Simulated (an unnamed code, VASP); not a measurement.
# Eu2MgSb2 in VASP and in the unnamed code

The input INCAR:

```
SYSTEM = Eu2MgSb2
PREC = Accurate
ENCUT = 520
EDIFF = 1E-7
ISMEAR = 0
SIGMA = 0.1
LREAL = .False.
LASPH = .True.
NELM = 150
ALGO = Normal
ISIF = 2
LWAVE = .False.
LCHARG = .False.
ISPIN = 2
MAGMOM = 7 7 0 0 0
LORBIT = 11
LMAXMIX = 6
GGA = PE
NBANDS = 35
```

KPOINTS

```
regular mesh
0
Gamma
  4 4 2
  0 0 0
```

File POSCAR:

```
Eu2MgSb2
1.0
    4.1888579200      0.0000000000      0.0000000000
    0.0000000000      4.1888579200      0.0000000000
    0.0000000000      0.0000000000      7.7326754700
Eu Mg Sb
2 1 2
Direct
    0.5000000000      0.0000000000      0.0000000000
    0.0000000000      0.5000000000      0.0000000000
    0.0000000000      0.0000000000      0.5000000000
    0.0000000000      0.0000000000      0.8028007300
    0.0000000000      0.0000000000      0.1971992700
```

Input for the unnamed code:

```yaml
crystal:
  lattice:
    - [4.18885792, 0.0, 0.0]
    - [0.0, 4.18885792, 0.0]
    - [0.0, 0.0, 7.73267547]
  atoms:
    - { symbol: Eu, position: [0.5, 0.0, 0.0], spin: 7.0 }
    - { symbol: Eu, position: [0.0, 0.5, 0.0], spin: 7.0 }
    - { symbol: Mg, position: [0.0, 0.0, 0.5] }
    - { symbol: Sb, position: [0.0, 0.0, 0.80280073] }
    - { symbol: Sb, position: [0.0, 0.0, 0.19719927] }
basis:
  ecutwfc: 420
kpoints:
  mp_grid: { grid: [4, 4, 2] }
hamiltonian:
  xc: pbe
scf:
  occupations: { method: gaussian, width: 0.1 }
  lower_state_search: "off"
output:
  forces: true
  stress: true
  eigenvalues: true
  populations: true
magnetization:
  spin_polarized: true
```

Alike in both runs: task single point; functional PBE; k mesh 4 × 4 × 2; occupations gaussian, width 0.1 eV; collinear spin.

|  | VASP | unnamed code |
| --- | --- | --- |
| version | VASP 6.6.1 | unnamed code |
| potentials or method | VASP PAW PBE potentials, release 64 (Eu, Mg, Sb) | scalar-relativistic, plane waves, PAW |
| plane-wave cutoff (eV) | 520 | 420 |
| valence electrons in the cell | 46 | 74 |

|  | VASP | unnamed code | unnamed code less VASP |
| --- | --- | --- | --- |
| gap on the k mesh at the Fermi level (eV) | none | none | - |
| rms of the force components (eV/Å) | 2.812 | 2.820 | +0.0073 |
| net moment per atom (μB) | 2.80 | 2.80 | -0.003 |
| size of the moment on the site where the two differ most (μB) | 6.62 | 6.54 | -0.086 |

Site moments also hang on the region over which each program counts them. Atom by atom the forces differ by 0.007 eV/Å (rms over components). A gap of «none» marks a metal or a gap that the smearing closes. With one functional, cell and mesh, what is left measures potentials, basis and numerics. VASP's potentials hold 46 valence electrons a cell and the unnamed code's 74, so a difference there can come from the potentials and not from the codes.

The k mesh is coarse, so the values compare programs but aren't converged. Spin-orbit coupling is off throughout.

How long it took:

- unnamed code: 24 s of wall time on 1 thread of an Arm Neoverse V1, started by `dft run input.yaml --threads 1 --pin off --max-ram 2048MiB --backend cpu --events-out ev --progress --plain --runs-dir out`.

Each time is that of a single run on a host shared with other jobs, which can slow it. A run may also have computed things that aren't shown. The unnamed code was a development build. These times show the scale of the cost.
